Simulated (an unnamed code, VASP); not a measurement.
**Si5C: VASP beside the unnamed code**

```
Si C
1.0
     5.37036    0.00000    0.00283
     0.00000    4.87803    0.00000
    -0.01434    0.00000    6.96096
Si C
10 2
Direct
  0.99776 0.76169 0.53191
  0.86949 0.38962 0.14995
  0.00224 0.26169 0.46809
  0.13051 0.88962 0.85005
  0.99259 0.88145 0.17946
  0.00741 0.38145 0.82054
  0.57284 0.70200 0.65941
  0.53536 0.82583 0.12817
  0.42716 0.20200 0.34059
  0.46464 0.32583 0.87183
  0.48434 0.93931 0.86727
  0.51566 0.43931 0.13273
```

Change from the starting cell: the structure that the rattled cell fell into.

Alike in both runs: functional PBE; k mesh 8 × 8 × 6; occupations gaussian, width 0.1 eV; no spin polarisation.

The unnamed code relaxed the structure, and its values are those at the end. VASP's run is a single point on that final structure, the one shown.

```csv
,VASP,unnamed code
version,VASP 6.6.1,unnamed code
potentials or method,"VASP PAW PBE potentials, release 64 (Si, C)","scalar-relativistic, plane waves, PAW"
plane-wave cutoff (eV),520,420
valence electrons in the cell,48,48
```

|  | VASP | unnamed code | unnamed code less VASP |
| --- | --- | --- | --- |
| gap on the k mesh at the Fermi level (eV) | none | none | - |
| pressure (GPa) | -0.1 | 0.0 | +0.06 |

A gap of «none» marks a metal or a gap that the smearing closes.

Cost of the runs:

- unnamed code: 97 s of wall time on 1 thread of an AMD EPYC 9B45 (Zen 5), started by `dft run input.yaml --threads 1 --pin off --max-ram 2560MiB --backend cpu --events-out ev --progress --plain --runs-dir out`.

Each run was timed once on a host shared with other jobs, which can slow it. The unnamed code's time covers its whole relaxation, of 4 steps. The unnamed code was a development build.
